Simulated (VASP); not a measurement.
# Ge (C2/c) in VASP: further runs

Ge is run at these levels: LDA; tasks: single point.

Program: VASP 6.6.1. These are calculated values, not measurements. Logs are shortened: lines on timing, memory, paths and dates and some standing lists are left out, and cuts for length are marked.

## (1) The cell of the first run

The structure is monoclinic, space group C2/c (No. 15). Conventional cell: a = 5.425 Å, b = 5.425 Å, c = 4.050 Å, α = 90.00°, β = 132.05°, γ = 90.00°. Within 3.2 Å of Ge (site symmetry 2) lie 4 Ge at 2.40 to 2.47 Å.

## (2) Single point, LDA (atoms displaced along a vibrational mode, the cell strained)

The input, INCAR:

```
PREC     = Accurate       # precision mode
ENCUT    = 520            # plane-wave cutoff, eV
EDIFF    = 1E-6           # SCF threshold, eV
ISMEAR   = 0              # smearing method
SIGMA    = 0.15           # smearing width, eV
LREAL    = F              # projectors in reciprocal space
LASPH    = T              # aspherical terms in the spheres
NELM     = 60             # most SCF steps
ALGO     = Normal         # electronic algorithm
ISIF     = 2              # what is computed and relaxed
LWAVE    = F              # write WAVECAR
LCHARG   = F              # write CHGCAR
GGA      = CA             # functional
NBANDS   = 21             # bands
```

The input, KPOINTS:

```
Automatic mesh
0
Gamma
  14 14 14
```

The input, POSCAR:

```
Ge
1.0
    0.0000000000      2.7123375155      3.0074623229
    2.7123375155      0.0000000000      3.0074623229
    2.7123375155      2.7123375155      0.0000000000
Ge
2
Direct
    0.5058348196      0.4941651804      0.4941651804
    0.7441651804      0.7558348196      0.7558348196
```

Potentials or basis: VASP PAW LDA potentials, release 64 (Ge_d).

Run with:

```bash
> cat potpaw_LDA.64/Ge_d/POTCAR > POTCAR
> mpirun -np 1 vasp_std > vasp.out
```

OUTCAR:

```text
PREC = Accurate
   ENCUT = 520
   EDIFF = 1E-6
   ISMEAR = 0
   LREAL = F
   LASPH = T
   NELM = 60
   ISIF = 2
   GGA = CA

 ion  position               nearest neighbor table
   1  0.506  0.494  0.494-   2 2.40   2 2.40   2 2.47   2 2.47
   2  0.744  0.756  0.756-   1 2.40   1 2.40   1 2.47   1 2.47

  LATTYP: Found a body centered tetragonal cell.
 ALAT       =     3.8358245002
 C/A-ratio  =     1.5680917220

  Lattice vectors:

 A1 = (  -2.7123375155,   0.0000000000,   3.0074623229)
 A2 = (   2.7123375155,   0.0000000000,   3.0074623229)
 A3 = (   0.0000000000,   2.7123375155,  -3.0074623229)

Analysis of symmetry for initial positions (statically):
=====================================================================
 Subroutine PRICEL returns:
 Original cell was already a primitive cell.

 Routine SETGRP: Setting up the symmetry group for a
 body centered tetragonal supercell.

 Subroutine GETGRP returns: Found  4 space group operations
 (whereof  2 operations were pure point group operations)
 out of a pool of 16 trial point group operations.

The static configuration has the point symmetry C_2 .
 The point group associated with its full space group is C_2h.

Analysis of symmetry for dynamics (positions and initial velocities):
=====================================================================
 Subroutine PRICEL returns:
 Original cell was already a primitive cell.

 Routine SETGRP: Setting up the symmetry group for a
 body centered tetragonal supercell.

 Subroutine GETGRP returns: Found  4 space group operations
 (whereof  2 operations were pure point group operations)
 out of a pool of 16 trial point group operations.

The dynamic configuration has the point symmetry C_2 .
 The point group associated with its full space group is C_2h.

 Subroutine INISYM returns: Found  4 space group operations
 (whereof  2 operations are pure point group operations),
 and found     1 'primitive' translations

----------------------------------------------------------------------------------------

                                     Primitive cell

  volume of cell :      44.2504

  direct lattice vectors                    reciprocal lattice vectors
     0.000000000  2.712337515  3.007462323    -0.184342840  0.184342840  0.166253122
     2.712337515  0.000000000  3.007462323     0.184342840 -0.184342840  0.166253122
     2.712337515  2.712337515  0.000000000     0.184342840  0.184342840 -0.166253122

  length of vectors
     4.049889433  4.049889433  3.835824500     0.309200042  0.309200042  0.309200042

  position of ions in fractional coordinates (direct lattice)
     0.505834820  0.494165180  0.494165180
     0.744165180  0.755834820  0.755834820

  ion indices of the primitive-cell ions
   primitive index   ion index
                 1           1
                 2           2

----------------------------------------------------------------------------------------

 KPOINTS: Automatic mesh

Automatic generation of k-mesh.
 Grid dimensions read from file:
 generate k-points for:   14   14   14

 Generating k-lattice:

  Cartesian coordinates                     Fractional coordinates (reciprocal lattice)
    -0.013167346  0.013167346  0.011875223     0.071428571 -0.000000000  0.000000000
     0.013167346 -0.013167346  0.011875223    -0.000000000  0.071428571  0.000000000
     0.013167346  0.013167346 -0.011875223     0.000000000  0.000000000  0.071428571

  Length of vectors
     0.022085717  0.022085717  0.022085717

  Shift w.r.t. Gamma in fractional coordinates (k-lattice)
     0.000000000  0.000000000  0.000000000

 Subroutine IBZKPT returns following result:
 ===========================================

 Found    744 irreducible k-points:

 Following reciprocal coordinates:
            Coordinates               Weight
  0.000000  0.000000  0.000000      1.000000
  0.071429  0.000000  0.000000      4.000000
  0.000000  0.000000 -0.071429      4.000000
  0.142857  0.000000  0.000000      4.000000
  0.000000  0.000000 -0.142857      4.000000
  0.214286 -0.000000  0.000000      4.000000
[... 16 lines left out ...]
  0.357143  0.071429  0.000000      4.000000
  0.071429  0.071429 -0.285714      4.000000
 [... further k-points ...]
   k-points           NKPTS =    744   k-points in BZ     NKDIM =    744   number of bands    NBANDS=     21
   number of dos      NEDOS =    301   number of ions     NIONS =      2
   total plane-waves  NPLWV =  27000
   dimension x,y,z NGX =    30 NGY =   30 NGZ =   30
   dimension x,y,z NGXF=    60 NGYF=   60 NGZF=   60
   ions per type =               2
   NGX,Y,Z   is equivalent  to a cutoff of  12.31, 12.31, 13.00 a.u.
   NGXF,Y,Z  is equivalent  to a cutoff of  24.63, 24.63, 26.00 a.u.
 SYSTEM =  unknown system
   PREC   = accura    normal or accurate (medium, high low for compatibility)
   ISTART =      0    job   : 0-new  1-cont  2-samecut
   ICHARG =      2    charge: 1-file 2-atom 10-const
   ISPIN  =      1    spin polarized calculation?
   LNONCOLLINEAR =      F non collinear calculations
   LSORBIT =      F    spin-orbit coupling
   LASPH  =      T    aspherical Exc in radial PAW
   ENCUT  =  520.0 eV  38.22 Ry    6.18 a.u.   7.53  7.53  7.13*2*pi/ulx,y,z
   NELM   =     60;   NELMIN=  2; NELMDL= -5     # of ELM steps
   EDIFF  = 0.1E-05   stopping-criterion for ELM
   LREAL  =      F    real-space projection
   EDIFFG = 0.1E-04   stopping-criterion for IOM
   NSW    =      0    number of steps for IOM
   IBRION =     -1    ionic relax: 0-MD 1-quasi-New 2-CG
   NFREE  =      0    steps in history (QN), initial steepest desc. (CG)
   ISIF   =      2    stress and relaxation
   ISYM   =      2    0-nonsym 1-usesym 2-fastsym
   POTIM  = 0.5000    time-step for ionic-motion
   TEBEG  =    0.0;   TEEND  =   0.0 temperature during run
   PSTRESS=    0.0 pullay stress
   NELECT =      28.0000    total number of electrons
   NUPDOWN=      -1.0000    fix difference up-down
   EMIN   =  10.00;   EMAX   =-10.00  energy-range for DOS
   EFERMI =   0.00;   METHOD = LEGACY
   ISMEAR =     0;   SIGMA  =   0.15  broadening in eV -4-tet -1-fermi 0-gaus
   EFERMI_NEDOS =   21; number of points for ismear=-14 and -15
   IALGO  =     38    algorithm
   IMIX   =      4    mixing-type and parameters
     AMIX     =   0.40;   BMIX     =  1.00
     AMIX_MAG =   1.60;   BMIX_MAG =  1.00
  volume/ion in A,a.u.               =      22.13       149.31
  Fermi-wavevector in a.u.,A,eV,Ry     =   1.405470  2.655953 26.876218  1.975346
  Thomas-Fermi vector in A             =   2.527928
   LORBIT       =      0    0 simple, 1 ext, 2 COOP (PROOUT), +10 PAW based schemes
   GGA     = CA    functional components
   LHFCALC =     F    Hartree Fock is set to
   AEXX    =    0.0000 exact exchange contribution
   IVDW    =     0    specifies the selected vdW correction
   LEPSILON=     F    determine dielectric tensor
   LRPA    =     F    only Hartree local field effects (RPA)
 non-spin polarized calculation
 Gauss-broadening in eV      SIGMA  =   0.15
  energy-cutoff  :      520.00
  volume of cell :       44.25
 maximum number of plane-waves:      1207
   NGX = 15   NGY = 15   NGZ = 15

 number of electron      27.9999986 magnetization

 Free energy of the ion-electron system (eV)
  ---------------------------------------------------
  ext. energy  EPLUGINS =         0.00000000
  ---------------------------------------------------
  free energy    TOTEN  =       -10.28926550 eV

  energy without entropy =      -10.28785530  energy(sigma->0) =      -10.28856040

 E-fermi :   5.0493     XC(G=0): -10.4077

 val. band max:        5.0398362923   @ k =  -0.1429   0.0714   0.0000
 cond. band min:       5.0640501193   @ k =   0.0000  -0.4286  -0.4286
 fundamental gap:      0.0242138269
 Fermi energy:         5.0492839145

 k-point     1 :       0.0000    0.0000    0.0000
  band No.  band energies     occupation
      1     -20.0364      2.00000
      2     -20.0355      2.00000
      3     -20.0017      2.00000
      4     -19.9920      2.00000
      5     -19.9800      2.00000
      6     -19.7973      2.00000
[... 13 lines left out ...]
     20      13.3057      0.00000
     21      14.2299      0.00000

 k-point     2 :       0.0714    0.0000    0.0000
  band No.  band energies     occupation
      1     -20.0387      2.00000
      2     -20.0356      2.00000
      3     -20.0054      2.00000
      4     -19.9852      2.00000
      5     -19.9768      2.00000
      6     -19.7987      2.00000
[... 13 lines left out ...]
     20      12.9629      0.00000
     21      14.7714      0.00000

 k-point     3 :       0.0000    0.0000   -0.0714
  band No.  band energies     occupation
      1     -20.0403      2.00000
      2     -20.0358      2.00000
      3     -20.0096      2.00000
      4     -19.9820      2.00000
      5     -19.9753      2.00000
      6     -19.7991      2.00000
[... 13 lines left out ...]
     20      12.9318      0.00000
     21      14.8360      0.00000

 k-point     4 :       0.1429    0.0000    0.0000
  band No.  band energies     occupation
      1     -20.0444      2.00000
      2     -20.0355      2.00000
      3     -20.0081      2.00000
      4     -19.9739      2.00000
      5     -19.9693      2.00000
      6     -19.8024      2.00000
[... 13 lines left out ...]
     20      12.8536      0.00000
     21      14.2346      0.00000

 k-point     5 :       0.0000    0.0000   -0.1429
  band No.  band energies     occupation
      1     -20.0493      2.00000
      2     -20.0358      2.00000
      3     -20.0184      2.00000
      4     -19.9678      2.00000
      5     -19.9652      2.00000
      6     -19.8037      2.00000
[... 13 lines left out ...]
     20      12.7423      0.00000
     21      14.1791      0.00000
[... 382 lines left out ...]
     20      13.7893      0.00000
     21      14.4896      0.00000

 k-point    22 :       0.0714    0.0714   -0.2143
  band No.  band energies     occupation
      1     -20.0643      2.00000
      2     -20.0466      2.00000
      3     -20.0315      2.00000
      4     -19.9507      2.00000
      5     -19.9308      2.00000
      6     -19.8351      2.00000
[... 13 lines left out ...]
     20      13.7162      0.00000
     21      14.3200      0.00000

 k-point    23 :       0.3571    0.0714    0.0000
  band No.  band energies     occupation
      1     -20.0592      2.00000
      2     -20.0461      2.00000
      3     -20.0029      2.00000
      4     -19.9509      2.00000
      5     -19.9305      2.00000
      6     -19.8399      2.00000
[... 13 lines left out ...]
     20      13.9630      0.00000
     21      14.8097      0.00000

 k-point    24 :       0.0714    0.0714   -0.2857
  band No.  band energies     occupation
      1     -20.0706      2.00000
      2     -20.0480      2.00000
      3     -20.0300      2.00000
      4     -19.9440      2.00000
      5     -19.9240      2.00000
      6     -19.8365      2.00000
[... 13 lines left out ...]
     20      13.8333      0.00000
     21      14.5962      0.00000

 [... further k-points ...]

------------------------ aborting loop because EDIFF is reached ----------------------------------------

  FORCE on cell =-STRESS in cart. coord.  units (eV):
  Direction    XX          YY          ZZ          XY          YZ          ZX
  --------------------------------------------------------------------------------------
  -------------------------------------------------------------------------------------
  Total        0.9411583      1.0009310     -1.3963360      0.0000000     -0.5752814      0.0000000
  in kB       34.0765503     36.2407410    -50.5571842      0.0000000    -20.8292315      0.0000000
  external PRESSURE =       6.5867024 kB  Pullay stress =       0.0000000 kB

 VOLUME and BASIS-vectors are now :
 -----------------------------------------------------------------------------
  energy-cutoff  :      520.00
  volume of cell :       44.25
      direct lattice vectors                 reciprocal lattice vectors
     0.000000000  2.712337515  3.007462323    -0.184342840  0.184342840  0.166253122
     2.712337515  0.000000000  3.007462323     0.184342840 -0.184342840  0.166253122
     2.712337515  2.712337515  0.000000000     0.184342840  0.184342840 -0.166253122

 POSITION                                       TOTAL-FORCE (eV/Angst)
 -----------------------------------------------------------------------------------
      2.68069      2.71234      3.00746         0.685230     -0.000000     -0.000000
      4.10016      4.06851      4.51119        -0.685230      0.000000      0.000000
 -----------------------------------------------------------------------------------
    total drift:                               -0.000000     -0.000000     -0.000000

  FREE ENERGIE OF THE ION-ELECTRON SYSTEM (eV)
  ---------------------------------------------------
  free  energy   TOTEN  =       -10.2892654962 eV

  energy  without entropy=      -10.2878553009  energy(sigma->0) =      -10.28856040
```

It took 16 min on 1 thread of Intel Xeon 8259CL, shared host; peak memory 0.58 GiB.

What came out:

| Quantity | Value |
| --- | --- |
| Free energy | -10.2893 eV |
| Pressure | 0.7 GPa |
| Largest force | 0.685 eV/Å |
| Band gap on the k mesh | zero (bands 14 and 15 overlap by 0.48 eV) |

Forces in eV/Å, atoms in the order of the input:
```
Ge   0.685  0.000  0.000
Ge  -0.685  0.000  0.000
```

Caveat: the cell differs from its parent crystal (atoms displaced along a vibrational mode, the cell strained); the stress differs along the axes, from -5 to 4 GPa; semilocal functionals underestimate gaps, and a narrow one can read as zero.

(Continued in part 2 of 2.)

The gap in the log of VASP goes by the Fermi energy; the results here count the filled bands.